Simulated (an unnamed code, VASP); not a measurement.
## Bi in VASP and in the unnamed code

```
Bi
1.0
     3.19558    0.00000    0.00000
     0.00000    3.19558    0.00000
     0.00000    0.00000    3.19558
Bi
1
Direct
  0.00000 0.00000 0.00000
```

Alike in both runs: functional LDA; k mesh 10 × 10 × 10; occupations fermi-dirac, width 0.1 eV; no spin polarisation.

The unnamed code relaxed the structure, and its values are those at the end. VASP's run is a single point on that final structure, the one shown.

```csv
,VASP,unnamed code
version,VASP 6.6.1,unnamed code
potentials or method,"VASP PAW LDA potentials, release 64 (Bi_d), cutoff 520 eV","plane waves (420 eV) with PAW, scalar-relativistic"
valence electrons in the cell,15,15
```

The unnamed code gave:

```
pressure (GPa) : 0.0
```

**Question.** Estimate VASP's values.

**Answer.** Pressure (GPa): 0.1.

LDA's correlation is that of Perdew and Zunger in VASP and of Perdew and Wang (1992) in the unnamed code.

Spin-orbit coupling is off throughout.
